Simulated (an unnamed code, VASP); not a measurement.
Two plane-wave programs on BeTe

Contents of INCAR:

```
SYSTEM = BeTe
ALGO = Normal
EDIFF = 1E-6
ENCUT = 520
GGA = PE
ISIF = 2
ISMEAR = 0
LASPH = .TRUE.
LCHARG = .FALSE.
LREAL = .FALSE.
LWAVE = .FALSE.
NBANDS = 26
NELM = 100
PREC = Accurate
SIGMA = 0.1
```

File KPOINTS:

```
k-points
0
G
  4 4 4
  0 0 0
```

File POSCAR:

```
BeTe
1.0
    6.4417007000      0.0000000000      0.0000000000
    0.0000000000      3.9350711100      0.0000000000
    0.0000000000      0.0000000000      6.6144430500
Be Te
4 4
Direct
    0.8210678200      0.7500000000      0.4095370000
    0.6789321800      0.2500000000      0.9095370000
    0.3210678200      0.7500000000      0.0904630000
    0.1789321800      0.2500000000      0.5904630000
    0.8210678200      0.2500000000      0.5904630000
    0.6789321800      0.7500000000      0.0904630000
    0.3210678200      0.2500000000      0.9095370000
    0.1789321800      0.7500000000      0.4095370000
```

Input for the unnamed code:

```yaml
crystal:
  lattice:
    - [6.4417007, 0.0, 0.0]
    - [0.0, 3.93507111, 0.0]
    - [0.0, 0.0, 6.61444305]
  atoms:
    - { symbol: Be, position: [0.82106782, 0.75, 0.409537] }
    - { symbol: Be, position: [0.67893218, 0.25, 0.909537] }
    - { symbol: Be, position: [0.32106782, 0.75, 0.090463] }
    - { symbol: Be, position: [0.17893218, 0.25, 0.590463] }
    - { symbol: Te, position: [0.82106782, 0.25, 0.590463] }
    - { symbol: Te, position: [0.67893218, 0.75, 0.090463] }
    - { symbol: Te, position: [0.32106782, 0.25, 0.909537] }
    - { symbol: Te, position: [0.17893218, 0.75, 0.409537] }
basis:
  ecutwfc: 420
kpoints:
  mp_grid: { grid: [4, 4, 4] }
hamiltonian:
  xc: pbe
scf:
  occupations: { method: gaussian, width: 0.1 }
  lower_state_search: "off"
output:
  forces: true
  stress: true
  eigenvalues: true
```

Alike in both runs: task single point; functional PBE; k mesh 4 × 4 × 4; occupations gaussian, width 0.1 eV; no spin polarisation.

|  | VASP | unnamed code |
| --- | --- | --- |
| version | VASP 6.6.1 | unnamed code |
| potentials or method | VASP PAW PBE potentials, release 64 (Be, Te) | scalar-relativistic, plane waves, PAW |
| plane-wave cutoff (eV) | 520 | 420 |
| valence electrons in the cell | 32 | 72 |

VASP gave:

- gap on the k mesh at the Fermi level (eV): 1.71
- least direct gap on the mesh (eV): 2.08
- pressure (GPa): 15.7
- traceless stress, the component that is largest in VASP (GPa): -3.46
- rms of the force components (eV/Å): 0.949

What did the unnamed code give for the same quantities?

gap on the k mesh at the Fermi level (eV): 1.73; least direct gap on the mesh (eV): 2.10; pressure (GPa): 15.4; traceless stress, the component that is largest in VASP (GPa): -3.43; rms of the force components (eV/Å): 0.940.

Atom by atom the forces differ by 0.012 eV/Å (rms over components). VASP's potentials hold 32 valence electrons a cell and the unnamed code's 72, so a difference there can come from the potentials and not from the codes.

Spin-orbit coupling is off throughout.

Time and hardware:

- unnamed code: 11 s of wall time on 1 thread of an Arm Neoverse V2, started by `dft run input.yaml --threads 1 --pin off --max-ram 2560MiB --backend cpu --events-out ev --progress --plain --runs-dir out`.

Each run was timed once on a host shared with other jobs, which can slow it. A run may also have computed things that aren't shown. The unnamed code was a development build.
